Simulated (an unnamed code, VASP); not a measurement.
# K in VASP and in the unnamed code

Contents of INCAR:

```
PREC = Accurate
ENCUT = 600
EDIFF = 1E-6
ISMEAR = -1
SIGMA = 0.1
LREAL = False
LASPH = True
NELM = 60
ALGO = Normal
ISIF = 3
LWAVE = False
LCHARG = False
GGA = PE
IBRION = 2
NSW = 60
EDIFFG = -0.005
```

The input KPOINTS:

```
Automatic mesh
0
Gamma
  8 8 8
```

POSCAR

```
K
1.0
    0.0000000000      4.5172588256      4.5172588256
    4.5172588256      0.0000000000      4.5172588256
    4.5172588256      4.5172588256      0.0000000000
K
2
Direct
   -0.1250000000     -0.1250000000     -0.1250000000
    0.1250000000      0.1250000000      0.1250000000
```

Input for the unnamed code:

```yaml
crystal:
  lattice:
    - [0.0, 4.5172588256, 4.5172588256]
    - [4.5172588256, 0.0, 4.5172588256]
    - [4.5172588256, 4.5172588256, 0.0]
  atoms:
    - { symbol: K, position: [-0.125, -0.125, -0.125] }
    - { symbol: K, position: [0.125, 0.125, 0.125] }
kpoints:
  mp_grid: { grid: [8, 8, 8] }
scf:
  occupations: { method: fermi_dirac, width: 0.1 }
hamiltonian:
  xc: pbe
  pseudopotentials: { kind: paw }
output:
  forces: true
  stress: true
relax:
  f_tol: 0.005
  max_steps: 40
  cell: {}
```

Alike in both runs: task relaxation of cell and atoms; functional PBE; k mesh 8 × 8 × 8; occupations fermi-dirac, width 0.1 eV; no spin polarisation.

|  | VASP | unnamed code |
| --- | --- | --- |
| version | VASP 6.6.1 | unnamed code |
| potentials or method | VASP PAW PBE potentials, release 64 (K_sv) | PAW with the unnamed code's default frozen-core files, scalar-relativistic |
| plane-wave cutoff (eV) | 600 | 420 |
| valence electrons in the cell | 18 | 18 |

```csv
,VASP,unnamed code,unnamed code less VASP
relaxed volume (Å³/atom),111.68,110.98,-0.706
relaxed length of the cell vector where the two differ most in proportion (Å),6.810,6.796,-0.0144
```

Noted on VASP's run: the volume moved by over 15 %.

Run times:

|  | VASP | unnamed code |
| --- | --- | --- |
| wall time | not given | 12 s |
| run on | 1 core | 1 thread |
| processor | virtual AMD Turin | Arm Neoverse V2 |
| launch command | `mpirun -np 1 vasp_std > vasp.out` | `dft run input.yaml --threads 1 --pin off --max-ram 2048MiB --backend cpu --events-out ev --progress --plain --runs-dir out` |

Each run was timed once on a shared host, so it is rough. The unnamed code's time covers its whole relaxation, of 5 steps. The unnamed code was a development build. These times show the scale of the cost.
